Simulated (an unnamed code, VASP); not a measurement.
Hf2Si in VASP and in the unnamed code

```
CELL_PARAMETERS angstrom
-3.27535 3.27535 2.58282
3.27535 -3.27535 2.58282
3.27535 3.27535 -2.58282
ATOMIC_POSITIONS crystal
Hf 0.84351 0.65649 0.50000
Hf 0.34351 0.84351 0.18703
Hf 0.15649 0.34351 0.50000
Hf 0.65649 0.15649 0.81297
Si 0.75000 0.75000 0.00000
Si 0.25000 0.25000 0.00000
```

Alike in both runs: task single point; functional PBEsol; k mesh 10 × 10 × 10; occupations gaussian, width 0.1 eV; no spin polarisation.

|  | VASP | unnamed code |
| --- | --- | --- |
| version | VASP 6.6.1 | unnamed code |
| potentials or method | VASP PAW PBE potentials, release 64 (Hf_pv, Si) | scalar-relativistic, plane waves, PAW |
| plane-wave cutoff (eV) | 520 | 520 |
| valence electrons in the cell | 48 | 112 |

The unnamed code gave:

```
gap on the k mesh at the Fermi level (eV)                     : none
pressure (GPa)                                                : -2.4
traceless stress, the component that is largest in VASP (GPa) : 0.15
rms of the force components (eV/Å)                            : 0.020
```

Question: Which values does VASP return?

Answer: gap on the k mesh at the Fermi level (eV): none; pressure (GPa): -2.6; traceless stress, the component that is largest in VASP (GPa): 0.14; rms of the force components (eV/Å): 0.016.

VASP's potentials were made for PBE, not for PBEsol. Atom by atom the forces differ by 0.004 eV/Å (rms over components). A gap of «none» marks a metal or a gap that the smearing closes. VASP's potentials hold 48 valence electrons a cell and the unnamed code's 112, so a difference there can come from the potentials and not from the codes.

Neither program's run includes spin-orbit coupling.

Time and hardware:

|  | VASP | unnamed code |
| --- | --- | --- |
| wall time | not given | 59 s |
| run on | 1 core | 1 thread |
| processor | Intel Xeon 6975P-C (Granite Rapids) | Intel Xeon at 2.7 GHz |
| launch command | `mpirun -np 1 vasp_std > vasp.out` | `dft run input.yaml --threads 1 --pin off --max-ram 2560MiB --backend cpu --events-out ev --progress --plain --runs-dir out` |

Each time is that of a single run on a shared host, so it is rough. A time includes anything else that the run computed. The unnamed code was a development build. These times show the scale of the cost.
